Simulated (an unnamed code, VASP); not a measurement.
**Two plane-wave programs on CdGa**

```
CELL_PARAMETERS angstrom
0.00000 3.12578 3.12578
3.12578 0.00000 3.12578
3.12578 3.12578 0.00000
ATOMIC_POSITIONS crystal
Cd 0.00000 0.00000 0.00000
Ga 0.75000 0.75000 0.75000
```

Alike in both runs: functional PBE; k mesh 6 × 6 × 6; occupations gaussian, width 0.1 eV; no spin polarisation.

The unnamed code relaxed the structure, and its values are those at the end. VASP's run is a single point on that final structure, the one shown.

```csv
,VASP,unnamed code
version,VASP 6.6.1,unnamed code
potentials or method,"VASP PAW PBE potentials, release 64 (Cd, Ga_d)","scalar-relativistic, plane waves, PAW"
plane-wave cutoff (eV),520,420
valence electrons in the cell,25,33
```

```tsv
	VASP	unnamed code	unnamed code less VASP
gap on the k mesh at the Fermi level (eV)	none	none	-
pressure (GPa)	0.2	0.1	-0.12
```

A gap of «none» marks a metal or a gap that the smearing closes. With one functional, cell and mesh, what is left measures potentials, basis and numerics. VASP's potentials hold 25 valence electrons a cell and the unnamed code's 33, so a difference there can come from the potentials and not from the codes.

Time and hardware:

|  | unnamed code | VASP |
| --- | --- | --- |
| wall time | 38 s | not given |
| run on | 1 thread | 1 core |
| processor | not recorded | Intel Xeon 6975P-C (Granite Rapids) |
| launch command | `dft run input.yaml --threads 1 --pin off --max-ram 2560MiB --backend cpu --events-out ev --progress --plain --runs-dir out` | `mpirun -np 1 vasp_std > vasp.out` |

Each time is that of a single run on a host shared with other jobs, which can slow it. The unnamed code's time covers its whole relaxation, of 7 steps. The unnamed code was a development build.
